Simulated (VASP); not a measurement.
N2, 2 atoms in the cell. The cell holds a molecule in a box, 2 atoms: a = 8.060 Å, b = 8.060 Å, c = 22.113 Å, α = 90.00°, β = 90.00°, γ = 120.00°. 

```yaml
Program: VASP 6.6.1
Task: single point
Functional: PBE
Dispersion: D3(BJ)
Potentials_or_basis: VASP PAW PBE potentials, release 64 (N_h)
Cutoff: 1000 eV
k_mesh: 3 × 3 × 1
Occupations: gaussian, width 0.1 eV
Spin: no spin polarisation
Dipole_correction: yes
Further_INCAR_settings: ALGO = Normal; EDIFF = 1e-06; NBANDS = 12; NELMDL = -8
```

Potentials or basis: VASP PAW PBE potentials, release 64 (N_h).

Command:

```console
$ cat potpaw_PBE.64/N_h/POTCAR > POTCAR
$ mpirun -np 1 vasp_std > vasp.out
```

Hardware: 1 thread of Intel(R) Xeon(R) 6975P-C (Granite Rapids), with other jobs on the host.

Task: How long does it take, and how much memory?

Result: It took 5.3 min on 1 thread of Intel(R) Xeon(R) 6975P-C (Granite Rapids) (shared host), peak memory 2.3 GiB. Counts: scf iterations 23, k points 5.
